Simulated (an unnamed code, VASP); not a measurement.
Given: the input of a run of the unnamed code on AlAs.

The input input.yaml:

```yaml
crystal:
  lattice:
    - [0.0, 2.7726205221, 2.7726205221]
    - [2.7726205221, 0.0, 2.7726205221]
    - [2.7726205221, 2.7726205221, 0.0]
  atoms:
    - { symbol: As, position: [0.25, 0.25, 0.25] }
    - { symbol: Al, position: [0.0, 0.0, 0.0] }
kpoints:
  mp_grid: { grid: [8, 8, 8] }
scf:
  occupations: { method: fermi_dirac, width: 0.1 }
hamiltonian:
  xc: revpbe
  dispersion: d4
  pseudopotentials: { kind: all_electron, lapw: { basis_error: 0.001 } }
output:
  forces: true
  stress: true
  eigenvalues: true
```

Potentials or basis: all-electron LAPW, scalar-relativistic.

The run is started by

```bash
$ dft run input.yaml --threads 1 --pin off --max-ram 3072MiB --backend cpu --events-out ev --progress --plain --runs-dir out
```

**Question.** Translate it to VASP 6.6.1. Potentials there: VASP PAW PBE potentials, release 64 (As, Al).

**Answer.** As run (the cutoff follows the program's own potentials):

The input INCAR:

```
SYSTEM = AlAs
  PREC = Accurate
  ENCUT = 500
  EDIFF = 1E-6
  ISMEAR = -1
  SIGMA = 0.1
  LREAL = .FALSE.
  LASPH = .TRUE.
  NELM = 120
  ALGO = Normal
  ISIF = 2
  LWAVE = .FALSE.
  LCHARG = .FALSE.
  GGA = RE
  IVDW = 13
  NBANDS = 11
  GGA_COMPAT = .FALSE.
```

KPOINTS

```
regular mesh
0
G
  8 8 8
  0 0 0
```

Contents of POSCAR:

```
AlAs
1.0
    0.0000000000      2.7726205221      2.7726205221
    2.7726205221      0.0000000000      2.7726205221
    2.7726205221      2.7726205221      0.0000000000
As Al
1 1
Direct
    0.2500000000      0.2500000000      0.2500000000
    0.0000000000      0.0000000000      0.0000000000
```

Potentials or basis: VASP PAW PBE potentials, release 64 (As, Al).

The run is started by

```bash
$ cat potpaw_PBE.64/As/POTCAR potpaw_PBE.64/Al/POTCAR > POTCAR
$ mpirun -np 1 vasp_std > vasp.out
```

Both were run:

|  | VASP | unnamed code | unnamed code less VASP |
| --- | --- | --- | --- |
| gap on the k mesh at the Fermi level (eV) | 1.37 | 1.38 | +0.009 |
| least direct gap on the mesh (eV) | 2.66 | 2.65 | -0.010 |
| pressure (GPa) | 4.6 | 4.4 | -0.20 |

VASP's potentials were made for PBE, not for revPBE. The unnamed code ran all-electron here, and VASP with PAW potentials.

How long it took:

|  | unnamed code | VASP |
| --- | --- | --- |
| wall time | 16 s | not given |
| run on | 1 thread | 1 core |
| processor | Intel Xeon at 2.7 GHz | Intel Xeon 8259CL |
| launch command | `dft run input.yaml --threads 1 --pin off --max-ram 3072MiB --backend cpu --events-out ev --progress --plain --runs-dir out` | `mpirun -np 1 vasp_std > vasp.out` |

Each time is that of a single run on a host shared with other jobs, which can slow it. A run may also have computed things that aren't shown. The unnamed code was a development build. These times show the scale of the cost.
